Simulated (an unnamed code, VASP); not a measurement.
# One calculation of Ti2Co, two programs

INCAR

```
ALGO = Fast
EDIFF = 1E-6
EDIFFG = -0.04
ENCUT = 600
GGA = PE
IBRION = 2
ISIF = 3
ISMEAR = 0
LASPH = True
LCHARG = False
LREAL = False
LWAVE = False
NELM = 80
NSW = 90
PREC = Accurate
SIGMA = 0.1
```

File KPOINTS:

```
k-points
0
Gamma
  6 6 6
```

POSCAR

```
Ti2Co
1.0
    0.0000000000      2.6622340596      2.6622340596
    2.6622340596      0.0000000000      2.6622340596
    2.6622340596      2.6622340596      0.0000000000
Ti Co
2 1
Direct
    0.2500000000      0.2500000000      0.2500000000
    0.7500000000      0.7500000000      0.7500000000
    0.0000000000      0.0000000000      0.0000000000
```

Input for the unnamed code:

```yaml
crystal:
  lattice:
    - [0.0, 2.6622340596, 2.6622340596]
    - [2.6622340596, 0.0, 2.6622340596]
    - [2.6622340596, 2.6622340596, 0.0]
  atoms:
    - { symbol: Ti, position: [0.25, 0.25, 0.25] }
    - { symbol: Ti, position: [0.75, 0.75, 0.75] }
    - { symbol: Co, position: [0.0, 0.0, 0.0] }
basis:
  ecutwfc: 420
kpoints:
  mp_grid: { grid: [6, 6, 6] }
hamiltonian:
  xc: pbe
scf:
  occupations: { method: gaussian, width: 0.1 }
  lower_state_search: "off"
output:
  forces: true
  stress: true
  eigenvalues: true
relax:
  adjacent_minimum: "off"
  f_tol: 0.04
  max_steps: 70
  cell: { stress_tol: 0.4 }
```

Alike in both runs: task relaxation of cell and atoms; functional PBE; k mesh 6 × 6 × 6; occupations gaussian, width 0.1 eV; no spin polarisation.

```csv
,VASP,unnamed code
version,VASP 6.6.1,unnamed code
potentials or method,"VASP PAW PBE potentials, release 64 (Ti_sv, Co), cutoff 600 eV","scalar-relativistic, plane waves, PAW"
valence electrons in the cell,33,41
```

```tsv
	VASP	unnamed code	unnamed code less VASP
gap on the k mesh at the Fermi level, each at its own relaxed structure (eV)	none	none	-
relaxed volume (Å³/atom)	16.15	16.19	+0.040
relaxed cell length with the largest relative difference (Å)	4.092	4.095	+0.0033
```

A gap of «none» marks a metal or a gap that the smearing closes. VASP's potentials hold 33 valence electrons a cell and the unnamed code's 41, so a difference there can come from the potentials and not from the codes.

Noted on VASP's run: the volume moved by over 15 %.

Run times:

- unnamed code: 5.9 s of wall time on 1 thread of an Intel Xeon 6975P-C (Granite Rapids), started by `dft run input.yaml --threads 1 --pin off --max-ram 2560MiB --backend cpu --events-out ev --progress --plain --runs-dir out`.

Each run was timed once on a host shared with other jobs, which can slow it. The unnamed code's time covers its whole relaxation, of 8 steps. The unnamed code was a development build.
